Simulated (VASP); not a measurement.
Here is a VASP 6.6.1 calculation.

The input INCAR:

```
SYSTEM = CsBr
PREC     = Accurate       ! precision mode
ENCUT    = 500            ! plane-wave cutoff, eV
EDIFF    = 1E-6           ! SCF threshold, eV
ISMEAR   = -1             ! smearing method
SIGMA    = 0.025          ! smearing width, eV
LREAL    = .FALSE.        ! projectors in reciprocal space
LASPH    = .TRUE.         ! aspherical terms in the spheres
NELM     = 120            ! most SCF steps
ALGO     = Normal         ! electronic algorithm
ISIF     = 2              ! what is computed and relaxed
LWAVE    = .FALSE.        ! write WAVECAR
LCHARG   = .FALSE.        ! write CHGCAR
GGA      = PE             ! functional
NBANDS   = 15             ! bands
GGA_COMPAT= .FALSE.
```

Contents of KPOINTS:

```
Automatic mesh
0
G
  6 6 6
  0 0 0
```

POSCAR

```
CsBr
1.0
    4.3256222200      0.0000000000      0.0000000000
    0.0000000000      4.3256222200      0.0000000000
    0.0000000000      0.0000000000      4.3256222200
Cs Br
1 1
Direct
    0.0000000000      0.0000000000      0.0000000000
    0.5000000000      0.5000000000      0.5000000000
```

Potentials or basis: VASP PAW PBE potentials, release 64 (Cs_sv, Br).

Command:

```bash
$ cat potpaw_PBE.64/Cs_sv/POTCAR potpaw_PBE.64/Br/POTCAR > POTCAR
$ mpirun -np 1 vasp_std > vasp.out
```

**Question.** What does it give for the pressure?

**Answer.** 0.7 GPa.

**Question.** What does it give for the band gap on the k mesh?

**Answer.** 4.41 eV (least direct gap 4.42 eV).

Caveat: spin-orbit coupling is left out, which moves the levels of the heavy elements.

The PBE single point behind this (2 atoms in its input) needed 15 s on one MPI rank of Intel Xeon 6975P-C (Granite Rapids). The host was shared with other jobs, which can slow a run.
